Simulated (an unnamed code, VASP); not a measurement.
Ti3Al in VASP and in the unnamed code

File INCAR:

```
SYSTEM = Ti3Al
PREC = Accurate ; ENCUT = 550
EDIFF = 1E-6 ; ISMEAR = 0
SIGMA = 0.15 ; LREAL = .False.
LASPH = .True. ; NELM = 300
ALGO = All ; ISIF = 2
LWAVE = .False. ; LCHARG = .False.
GGA = PE ; NBANDS = 28
GGA_COMPAT = .False. ; ISEARCH = 1
KPAR = 4
```

Contents of KPOINTS:

```
regular mesh
0
Gamma
  15 15 6
  0 0 0
```

Contents of POSCAR:

```
Ti3Al
1.0
    3.0123075325      0.0000000000      0.0000000000
   -1.5061537662      2.6087348472      0.0000000000
    0.0000000000      0.0000000000      8.7323783060
Ti Al
3 1
Direct
    0.6666666667      0.3333333333      0.0000000000
    0.3333333333      0.6666666667      0.7558737898
    0.3333333333      0.6666666667      0.2441262102
    0.6666666667      0.3333333333      0.5000000000
```

Input for the unnamed code:

```yaml
crystal:
  lattice:
    - [3.0123075325, 0.0, 0.0]
    - [-1.5061537662, 2.6087348472, 0.0]
    - [0.0, 0.0, 8.732378306]
  atoms:
    - { symbol: Ti, position: [0.6666666667, 0.3333333333, 0.0] }
    - { symbol: Ti, position: [0.3333333333, 0.6666666667, 0.7558737898] }
    - { symbol: Ti, position: [0.3333333333, 0.6666666667, 0.2441262102] }
    - { symbol: Al, position: [0.6666666667, 0.3333333333, 0.5] }
basis:
  ecutwfc: 520.0
kpoints:
  mp_grid: { grid: [15, 15, 6] }
hamiltonian:
  xc: pbe
  pseudopotentials: { kind: paw, paw: { folder: soft_1 } }
scf:
  occupations: { method: gaussian, width: 0.15 }
output:
  forces: true
  stress: true
  eigenvalues: true
```

Alike in both runs: task single point; functional PBE; k mesh 15 × 15 × 6; occupations gaussian, width 0.15 eV; no spin polarisation.

|  | VASP | unnamed code |
| --- | --- | --- |
| version | VASP 6.6.1 | unnamed code |
| potentials or method | VASP PAW PBE potentials, release 64 (Ti_sv, Al) | scalar-relativistic, plane waves, PAW |
| plane-wave cutoff (eV) | 550 | 520 |
| valence electrons in the cell | 39 | 39 |

|  | VASP | unnamed code | unnamed code less VASP |
| --- | --- | --- | --- |
| gap on the k mesh at the Fermi level (eV) | none | none | - |
| pressure (GPa) | 1.0 | 1.1 | +0.11 |
| traceless stress, the component that is largest in VASP (GPa) | 8.58 | 8.58 | -0.003 |
| rms of the force components (eV/Å) | 0.152 | 0.159 | +0.0069 |

Atom by atom the forces differ by 0.007 eV/Å (rms over components). A gap of «none» marks a metal or a gap that the smearing closes. The functional is the same, so the differences come from potentials, cutoffs and numerics.

How long it took:

- unnamed code: 18 s of wall time on 2 threads of an Arm Neoverse N1, started by `dft run input.yaml --threads 2 --pin off --max-ram 4096MiB --backend cpu --events-out ev --progress --plain --runs-dir out`.

Each time is that of a single run on a shared host, so it is rough. A run may also have computed things that aren't shown. The unnamed code was a development build. These times show the scale of the cost.
